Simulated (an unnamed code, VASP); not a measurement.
# One calculation of CaSe, two programs

```
CELL_PARAMETERS angstrom
5.13074 0.00000 0.00000
-2.56537 4.44335 0.00000
0.00000 0.00000 5.83259
ATOMIC_POSITIONS crystal
Ca 0.33333 0.66667 0.93750
Ca 0.66667 0.33333 0.43750
Se 0.33333 0.66667 0.43750
Se 0.66667 0.33333 0.93750
```

Change from the starting cell: epitaxial_xy strain +2.5%.

Alike in both runs: task single point; functional r2SCAN; k mesh 6 × 6 × 4; no spin polarisation.

|  | VASP | unnamed code |
| --- | --- | --- |
| version | VASP 6.6.1 | unnamed code |
| potentials or method | VASP PAW PBE potentials, release 64 (Ca_sv, Se) | plane waves, PAW |
| plane-wave cutoff (eV) | 520 | 500 |
| occupations | gaussian, width 0.01 eV | fixed |
| valence electrons in the cell | 32 | 52 |

The unnamed code gave:

| Property | Result |
| --- | --- |
| gap on the k mesh at the Fermi level (eV) | 2.93 |
| pressure (GPa) | -1.3 |
| traceless stress, the component that is largest in VASP (GPa) | 1.35 |

Task: What did VASP give for the same quantities?

Result: gap on the k mesh at the Fermi level (eV): 2.92; pressure (GPa): -1.2; traceless stress, the component that is largest in VASP (GPa): 1.40.

VASP's potentials were made for PBE, not for r2SCAN. VASP's potentials hold 32 valence electrons a cell and the unnamed code's 52, so a difference there can come from the potentials and not from the codes.

How long it took:

- unnamed code: 23 s of wall time on 2 threads (processor not recorded), started by `dft run input.yaml --threads 2 --pin off --max-ram 2211MiB --backend cpu --events-out ev --progress --plain --runs-dir out`.

Each run was timed once on a host shared with other jobs, which can slow it. A run may also have computed things that aren't shown. The unnamed code was a development build. These times show the scale of the cost.
